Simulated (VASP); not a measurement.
Here is a VASP 6.6.1 calculation.

The input INCAR:

```
PREC = Accurate
ENCUT = 600
EDIFF = 1E-8
ISMEAR = -1
SIGMA = 0.1
LREAL = F
LASPH = T
NELM = 100
ALGO = Normal
ISIF = 3
LWAVE = F
LCHARG = F
IBRION = 6
NFREE = 2
POTIM = 0.015
NSW = 1
```

KPOINTS

```
Automatic mesh
0
Gamma
  24 24 24
```

Contents of POSCAR:

```
Pt
1.0
    0.0000000000      1.9476302508      1.9476302508
    1.9476302508      0.0000000000      1.9476302508
    1.9476302508      1.9476302508      0.0000000000
Pt
1
Direct
    0.0000000000      0.0000000000      0.0000000000
```

Potentials or basis: VASP PAW LDA potentials, release 64 (Pt).

Command:

```bash
$ cat potpaw_LDA.64/Pt/POTCAR > POTCAR
$ mpirun -np 1 vasp_std > vasp.out
```

(1) What does it give for the elastic constants C11, C12, C44?

(2) What does it give for the Voigt bulk modulus?

## Answers

(1) 385, 271, 95 GPa.

(2) 309 GPa.

Timing: the LDA elastic-constant run behind this took 30 min on one MPI rank of Intel Xeon Platinum 8259CL (Skylake/Cascade Lake). The host was shared with other jobs, which can slow a run.
